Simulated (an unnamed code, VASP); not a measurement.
# Hf4F in VASP and in the unnamed code

File INCAR:

```
PREC = Accurate
ENCUT = 640
EDIFF = 1E-6
ISMEAR = 0
SIGMA = 0.1
LREAL = F
LASPH = T
NELM = 300
ALGO = Normal
ISIF = 2
LWAVE = F
LCHARG = F
LDIPOL = T
IDIPOL = 3
DIPOL = 0.5 0.5 0.372
GGA = PE
NBANDS = 32
GGA_COMPAT = F
NELMDL = -8
AMIX = 0.1
BMIX = 1E-4
AMIX_MAG = 0.4
BMIX_MAG = 1E-4
KPAR = 4
```

File KPOINTS:

```
regular mesh
0
Gamma
  9 9 1
```

File POSCAR:

```
Hf4F
1.0
    3.2048170381      0.0000000000      0.0000000000
   -1.6024085190      2.7754529695      0.0000000000
    0.0000000000      0.0000000000     24.5281466259
Hf F
4 1
Direct
    0.6666666667      0.3333333333      0.1630779553
    0.3333333333      0.6666666667      0.2663815885
    0.6666666667      0.3333333333      0.3732987945
    0.3333333333      0.6666666667      0.4699966451
    1.2222222222     -0.2222222222      0.5870050781
```

Input for the unnamed code:

```yaml
crystal:
  lattice:
    - [3.2048170381, 0.0, 0.0]
    - [-1.602408519, 2.7754529695, 0.0]
    - [0.0, 0.0, 24.5281466259]
  atoms:
    - { symbol: Hf, position: [0.6666666667, 0.3333333333, 0.1630779553] }
    - { symbol: Hf, position: [0.3333333333, 0.6666666667, 0.2663815885] }
    - { symbol: Hf, position: [0.6666666667, 0.3333333333, 0.3732987945] }
    - { symbol: Hf, position: [0.3333333333, 0.6666666667, 0.4699966451] }
    - { symbol: F, position: [1.2222222222, -0.2222222222, 0.5870050781] }
basis:
  ecutwfc: 420
kpoints:
  mp_grid: { grid: [9, 9, 1] }
hamiltonian:
  xc: pbe
scf:
  occupations: { method: gaussian, width: 0.1 }
output:
  forces: true
  eigenvalues: true
efield:
  axis: 3
  dipole_correction: true
  ramp_width: 0.04
```

Alike in both runs: task single point; functional PBE; k mesh 9 × 9 × 1; occupations gaussian, width 0.1 eV; no spin polarisation.

```csv
,VASP,unnamed code
version,VASP 6.6.1,unnamed code
potentials or method,"VASP PAW PBE potentials, release 64 (Hf_pv, F)","scalar-relativistic, plane waves, PAW"
plane-wave cutoff (eV),640,420
valence electrons in the cell,47,111
```

```tsv
	VASP	unnamed code	unnamed code less VASP
gap on the k mesh at the Fermi level (eV)	none	none	-
rms of the force components (eV/Å)	1.064	1.072	+0.0084
```

Atom by atom the forces differ by 0.019 eV/Å (rms over components). A gap of «none» marks a metal or a gap that the smearing closes. With one functional, cell and mesh, what is left measures potentials, basis and numerics. VASP's potentials hold 47 valence electrons a cell and the unnamed code's 111, so a difference there can come from the potentials and not from the codes.

Spin-orbit coupling is off throughout.

Run times:

|  | VASP | unnamed code |
| --- | --- | --- |
| wall time | not given | 39 s |
| run on | 4 cores (one MPI rank each) | 1 thread |
| processor | Intel Xeon Platinum 8259CL (Skylake/Cascade Lake) | Arm Neoverse V2 |
| launch command | `mpirun -np 4 vasp_std > vasp.out` | `dft run input.yaml --threads 1 --pin off --max-ram 3072MiB --backend cpu --events-out ev --progress --plain --runs-dir out` |

Each run was timed once on a host shared with other jobs, which can slow it. A time includes anything else that the run computed. The unnamed code was a development build. These times show the scale of the cost.
